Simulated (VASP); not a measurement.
# WS2 (P6_3/mmc) in VASP: settings compared

The runs below take WS2 through relaxation of cell and atoms, single point, with PBE+D3(BJ), PBE+D4, PBE0.

All numbers are computed with VASP 6.6.1; they aren't measurements. Logs are shortened: lines on timing, memory, paths and dates and some standing lists are left out, and cuts for length are marked.

## 1. The cell of the first run

The structure is hexagonal, space group P6_3/mmc (No. 194). The conventional cell has a = 3.180 Å, b = 3.180 Å, c = 12.500 Å, α = 90.00°, β = 90.00°, γ = 120.00°. Within 3.2 Å of W (site symmetry -6m2) lie 6 S at 2.41 Å and 6 W at 3.18 Å. Within 3.2 Å of S (site symmetry 3m) lie 3 W at 2.41 Å and 7 S at 3.12 to 3.18 Å.

## 2. Relaxation of cell and atoms, PBE+D3(BJ)

INCAR reads:

```
PREC     = Accurate       # precision mode
ENCUT    = 600            # plane-wave cutoff, eV
EDIFF    = 1E-6           # SCF threshold, eV
ISMEAR   = -1             # smearing method
SIGMA    = 0.05           # smearing width, eV
LREAL    = False          # projectors in reciprocal space
LASPH    = True           # aspherical terms in the spheres
NELM     = 100            # most SCF steps
ALGO     = Normal         # electronic algorithm
ISIF     = 3              # what is computed and relaxed
LWAVE    = False          # write WAVECAR
LCHARG   = False          # write CHGCAR
GGA      = PE             # functional
IVDW     = 12             # dispersion correction
IBRION   = 2              # ionic algorithm
NSW      = 60             # ionic steps
EDIFFG   = -0.01          # ionic threshold
```

KPOINTS reads:

```
regular mesh
0
Gamma
  10 10 3
```

POSCAR reads:

```
WS2
1.0
    3.1800000000      0.0000000000      0.0000000000
   -1.5900000000      2.7539607840      0.0000000000
    0.0000000000      0.0000000000     12.5000000000
W S
2 4
Direct
    0.6666666667      0.3333333333      0.7500000000
    0.3333333333      0.6666666667      0.2500000000
    0.6666666667      0.3333333333      0.3750000000
    0.3333333333      0.6666666667      0.8750000000
    0.6666666667      0.3333333333      0.1250000000
    0.3333333333      0.6666666667      0.6250000000
```

Potentials or basis: VASP PAW PBE potentials, release 64 (W_sv, S).

Command:

```sh
> cat potpaw_PBE.64/W_sv/POTCAR potpaw_PBE.64/S/POTCAR > POTCAR
> mpirun -np 1 vasp_std > vasp.out
```

OUTCAR:

```text
PREC = Accurate
   ENCUT = 600
   EDIFF = 1E-6
   ISMEAR = -1
   LREAL = False
   LASPH = True
   NELM = 100
   ISIF = 3
   GGA = PE
   IVDW = 12
   IBRION = 2
   NSW = 60
   EDIFFG = -0.01
 IVDW          = 12

 ion  position               nearest neighbor table
   1  0.667  0.333  0.750-   4 2.41   6 2.41   4 2.41   6 2.41   4 2.41   6 2.41
   2  0.333  0.667  0.250-   3 2.41   5 2.41   3 2.41   5 2.41   3 2.41   5 2.41
   3  0.667  0.333  0.375-   2 2.41   2 2.41   2 2.41
   4  0.333  0.667  0.875-   1 2.41   1 2.41   1 2.41
   5  0.667  0.333  0.125-   2 2.41   2 2.41   2 2.41
   6  0.333  0.667  0.625-   1 2.41   1 2.41   1 2.41

  LATTYP: Found a hexagonal cell.
 ALAT       =     3.1800000000
 C/A-ratio  =     3.9308176101

  Lattice vectors:

 A1 = (   3.1800000000,   0.0000000000,   0.0000000000)
 A2 = (  -1.5900000000,   2.7539607840,   0.0000000000)
 A3 = (   0.0000000000,   0.0000000000,  12.5000000000)

Analysis of symmetry for initial positions (statically):
=====================================================================
 Subroutine PRICEL returns:
 Original cell was already a primitive cell.

 Routine SETGRP: Setting up the symmetry group for a
 hexagonal supercell.

 Subroutine GETGRP returns: Found 24 space group operations
 (whereof 12 operations were pure point group operations)
 out of a pool of 24 trial point group operations.

The static configuration has the point symmetry D_3d.
 The point group associated with its full space group is D_6h.

Analysis of symmetry for dynamics (positions and initial velocities):
=====================================================================
 Subroutine PRICEL returns:
 Original cell was already a primitive cell.

 Routine SETGRP: Setting up the symmetry group for a
 hexagonal supercell.

 Subroutine GETGRP returns: Found 24 space group operations
 (whereof 12 operations were pure point group operations)
 out of a pool of 24 trial point group operations.

The dynamic configuration has the point symmetry D_3d.
 The point group associated with its full space group is D_6h.

 Subroutine INISYM returns: Found 24 space group operations
 (whereof 12 operations are pure point group operations),
 and found     1 'primitive' translations

----------------------------------------------------------------------------------------

                                     Primitive cell

  volume of cell :     109.4699

  direct lattice vectors                    reciprocal lattice vectors
     3.180000000  0.000000000  0.000000000     0.314465409  0.181556688  0.000000000
    -1.590000000  2.753960784  0.000000000     0.000000000  0.363113377  0.000000000
     0.000000000  0.000000000 12.500000000     0.000000000  0.000000000  0.080000000

  length of vectors
     3.180000000  3.180000000 12.500000000     0.363113377  0.363113377  0.080000000

  position of ions in fractional coordinates (direct lattice)
     0.666666667  0.333333333  0.750000000
     0.333333333  0.666666667  0.250000000
     0.666666667  0.333333333  0.375000000
     0.333333333  0.666666667  0.875000000
     0.666666667  0.333333333  0.125000000
     0.333333333  0.666666667  0.625000000

  ion indices of the primitive-cell ions
   primitive index   ion index
                 1           1
                 2           2
                 3           3
                 4           4
                 5           5
                 6           6

----------------------------------------------------------------------------------------

 KPOINTS: regular mesh

Automatic generation of k-mesh.
 Grid dimensions read from file:
 generate k-points for:   10   10    3

 Generating k-lattice:

  Cartesian coordinates                     Fractional coordinates (reciprocal lattice)
     0.031446541  0.018155669  0.000000000     0.100000000  0.000000000  0.000000000
     0.000000000  0.036311338  0.000000000     0.000000000  0.100000000  0.000000000
     0.000000000  0.000000000  0.026666667     0.000000000  0.000000000  0.333333333

  Length of vectors
     0.036311338  0.036311338  0.026666667

  Shift w.r.t. Gamma in fractional coordinates (k-lattice)
     0.000000000  0.000000000  0.000000000

 Subroutine IBZKPT returns following result:
 ===========================================

 Found     28 irreducible k-points:

 Following reciprocal coordinates:
            Coordinates               Weight
  0.000000  0.000000  0.000000      1.000000
  0.100000  0.000000  0.000000      6.000000
  0.200000  0.000000  0.000000      6.000000
  0.300000 -0.000000  0.000000      6.000000
  0.400000  0.000000  0.000000      6.000000
  0.500000  0.000000  0.000000      3.000000
[... 16 lines left out ...]
  0.300000  0.100000  0.333333     24.000000
  0.400000  0.100000  0.333333     24.000000
 [... further k-points ...]
   k-points           NKPTS =     28   k-points in BZ     NKDIM =     28   number of bands    NBANDS=     31
   number of dos      NEDOS =    301   number of ions     NIONS =      6
   total plane-waves  NPLWV =  78400
   dimension x,y,z NGX =    28 NGY =   28 NGZ =  100
   dimension x,y,z NGXF=    56 NGYF=   56 NGZF=  200
   ions per type =               2   4
   NGX,Y,Z   is equivalent  to a cutoff of  14.64, 14.64, 13.30 a.u.
   NGXF,Y,Z  is equivalent  to a cutoff of  29.28, 29.28, 26.60 a.u.
 SYSTEM =  unknown system
   PREC   = accura    normal or accurate (medium, high low for compatibility)
   ISTART =      0    job   : 0-new  1-cont  2-samecut
   ICHARG =      2    charge: 1-file 2-atom 10-const
   ISPIN  =      1    spin polarized calculation?
   LNONCOLLINEAR =      F non collinear calculations
   LSORBIT =      F    spin-orbit coupling
   LASPH  =      T    aspherical Exc in radial PAW
   ENCUT  =  600.0 eV  44.10 Ry    6.64 a.u.   6.35  6.35 24.97*2*pi/ulx,y,z
   NELM   =    100;   NELMIN=  2; NELMDL= -5     # of ELM steps
   EDIFF  = 0.1E-05   stopping-criterion for ELM
   LREAL  =      F    real-space projection
   EDIFFG = -.1E-01   stopping-criterion for IOM
   NSW    =     60    number of steps for IOM
   IBRION =      2    ionic relax: 0-MD 1-quasi-New 2-CG
   NFREE  =      1    steps in history (QN), initial steepest desc. (CG)
   ISIF   =      3    stress and relaxation
   ISYM   =      2    0-nonsym 1-usesym 2-fastsym
   POTIM  = 0.5000    time-step for ionic-motion
   TEBEG  =    0.0;   TEEND  =   0.0 temperature during run
   PSTRESS=    0.0 pullay stress
   NELECT =      52.0000    total number of electrons
   NUPDOWN=      -1.0000    fix difference up-down
   EMIN   =  10.00;   EMAX   =-10.00  energy-range for DOS
   EFERMI =   0.00;   METHOD = LEGACY
   ISMEAR =    -1;   SIGMA  =   0.05  broadening in eV -4-tet -1-fermi 0-gaus
   EFERMI_NEDOS =   21; number of points for ismear=-14 and -15
   IALGO  =     38    algorithm
   IMIX   =      4    mixing-type and parameters
     AMIX     =   0.40;   BMIX     =  1.00
     AMIX_MAG =   1.60;   BMIX_MAG =  1.00
  volume/ion in A,a.u.               =      18.24       123.12
  Fermi-wavevector in a.u.,A,eV,Ry     =   1.277353  2.413847 22.199688  1.631631
  Thomas-Fermi vector in A             =   2.409958
   LORBIT       =      0    0 simple, 1 ext, 2 COOP (PROOUT), +10 PAW based schemes
   GGA     = PE    functional components
   LHFCALC =     F    Hartree Fock is set to
   AEXX    =    0.0000 exact exchange contribution
   IVDW    =    12    specifies the selected vdW correction
   LEPSILON=     F    determine dielectric tensor
   LRPA    =     F    only Hartree local field effects (RPA)
 conjugate gradient relaxation of ions
 non-spin polarized calculation
  energy-cutoff  :      600.00
  volume of cell :      109.47
 maximum number of plane-waves:      3691
 NGX is ok and might be reduce to    28
   NGX = 13   NGY = 13   NGZ = 49

--------------------------------------- Ionic step        1  -------------------------------------------

 number of electron      51.9999998 magnetization

 Free energy of the ion-electron system (eV)
  ---------------------------------------------------
  ext. energy  EPLUGINS =         0.00000000
  ---------------------------------------------------
  free energy    TOTEN  =       -47.28299060 eV

  energy without entropy =      -47.28299022  energy(sigma->0) =      -47.28299041

------------------------ aborting loop because EDIFF is reached ----------------------------------------

 Edisp (eV)   -2.48643

 E8    (eV) :    -1.0443

  FORCE on cell =-STRESS in cart. coord.  units (eV):
  Direction    XX          YY          ZZ          XY          YZ          ZX
  --------------------------------------------------------------------------------------
  -------------------------------------------------------------------------------------
  Total      -1.44398    -1.44398    -0.23822     0.00000     0.00000     0.00000
  in kB     -21.13372   -21.13372    -3.48656     0.00000     0.00000     0.00000
  external pressure =      -15.25 kB  Pullay stress =        0.00 kB
[... 109 lines left out ...]
  FREE ENERGIE OF THE ION-ELECTRON SYSTEM (eV)
  ---------------------------------------------------
  free  energy   TOTEN  =       -49.7812535983 eV

  energy  without entropy=      -49.7812532552  energy(sigma->0) =      -49.78125343

[... ionic steps 4 to 9 ...]

--------------------------------------- Ionic step       10  -------------------------------------------

 number of electron      51.9999999 magnetization

------------------------ aborting loop because EDIFF is reached ----------------------------------------

 Edisp (eV)   -2.60859

 E8    (eV) :    -1.0962
[... 77 lines left out ...]
  energy  without entropy=      -49.8018725403  energy(sigma->0) =      -49.80187325

--------------------------------------- Ionic step       12  -------------------------------------------

 number of electron      51.9999999 magnetization

 Free energy of the ion-electron system (eV)
  ---------------------------------------------------
  ext. energy  EPLUGINS =         0.00000000
  ---------------------------------------------------
  free energy    TOTEN  =       -47.19342996 eV

  energy without entropy =      -47.19342854  energy(sigma->0) =      -47.19342925

 E-fermi :   8.1598     XC(G=0): -11.0746

 val. band max:        7.7237606022   @ k =   0.0000   0.0000   0.0000
 cond. band min:       8.7012665630   @ k =   0.2000   0.2000   0.0000
 fundamental gap:      0.9775059608
 Fermi energy:         8.1597946504

 k-point     1 :       0.0000    0.0000    0.0000
  band No.  band energies     occupation
      1     -66.9289      2.00000
      2     -66.9289      2.00000
      3     -31.1854      2.00000
      4     -31.1853      2.00000
      5     -31.0086      2.00000
      6     -31.0086      2.00000
[... 805 lines left out ...]
     30      10.4630      0.00000
     31      11.0290      0.00000

 [... further k-points ...]

------------------------ aborting loop because EDIFF is reached ----------------------------------------

 Edisp (eV)   -2.60892

 E8    (eV) :    -1.0964

  FORCE on cell =-STRESS in cart. coord.  units (eV):
  Direction    XX          YY          ZZ          XY          YZ          ZX
  --------------------------------------------------------------------------------------
  -------------------------------------------------------------------------------------
  Total      -0.05954    -0.05954    -0.01629     0.00000     0.00000     0.00000
  in kB      -0.91137    -0.91137    -0.24935     0.00000     0.00000     0.00000
  external pressure =       -0.69 kB  Pullay stress =        0.00 kB
[... 21 lines left out ...]
  FREE ENERGIE OF THE ION-ELECTRON SYSTEM (eV)
  ---------------------------------------------------
  free  energy   TOTEN  =       -49.8023507055 eV

  energy  without entropy=      -49.8023492924  energy(sigma->0) =      -49.80235000

 reached required accuracy - stopping structural energy minimisation
```

Run time: 7.5 min. Hardware: 1 thread of Intel Xeon 6975P-C (Granite Rapids), shared host; peak memory 0.35 GiB.

What came out:

```
Free energy                           : -49.8024 eV
Relaxed volume                        : 17.44 Å³/atom
Relaxed cell                          : a = 3.155 Å, b = 3.155 Å, c = 12.141 Å, α = 90.00°, β = 90.00°, γ = 120.00°
Space group after relaxing (to 0.1 Å) : P6_3/mmc (No. 194)
Energy gained by relaxing             : 5.5 meV/atom
Ionic steps                           : 12
Pressure after relaxing               : -0.1 GPa
Band gap on the k mesh                : 0.98 eV (least direct gap 2.15 eV)
Dispersion energy per atom            : -0.435 eV
```

Forces in eV/Å, atoms in the order of the input:
```
W    0.000  0.000  0.000
W    0.000  0.000  0.000
S    0.000  0.000 -0.002
S    0.000  0.000 -0.002
S    0.000  0.000  0.002
S    0.000  0.000  0.002
```

The path:
```csv
step,energy change (eV),largest force (eV/Å),pressure (GPa),volume (Å³)
1,0.0000,0.1371,-1.53,109.47
2,-0.0074,0.3300,1.83,106.74
3,-0.0118,0.2558,0.51,107.76
4,-0.0146,0.0709,-0.67,107.53
5,-0.0164,0.0532,-0.22,107.62
6,-0.0201,0.0479,-0.21,107.24
7,-0.0288,0.0339,-0.15,106.09
8,-0.0309,0.0026,0.16,103.78
9,-0.0328,0.0239,0.02,104.82
10,-0.0329,0.0216,0.03,104.68
11,-0.0325,0.0707,-0.36,104.64
12,-0.0329,0.0021,-0.07,104.67
```

Final structure:
```cif
data_structure
_symmetry_space_group_name_H-M 'P 1'
_symmetry_Int_Tables_number 1
_cell_length_a 3.1551
_cell_length_b 3.1551
_cell_length_c 12.1412
_cell_angle_alpha 90.000
_cell_angle_beta 90.000
_cell_angle_gamma 120.000
_cell_volume 104.67
loop_
_atom_site_label
_atom_site_type_symbol
_atom_site_fract_x
_atom_site_fract_y
_atom_site_fract_z
_atom_site_occupancy
W1 W 0.66667 0.33333 0.75000 1
W2 W 0.33333 0.66667 0.25000 1
S1 S 0.66667 0.33333 0.37968 1
S2 S 0.33333 0.66667 0.87968 1
S3 S 0.66667 0.33333 0.12032 1
S4 S 0.33333 0.66667 0.62032 1
```

Caveat: spin-orbit coupling is left out, which moves the levels of the heavy elements. A k mesh can miss the band edges.

[end of part 1 of 2]
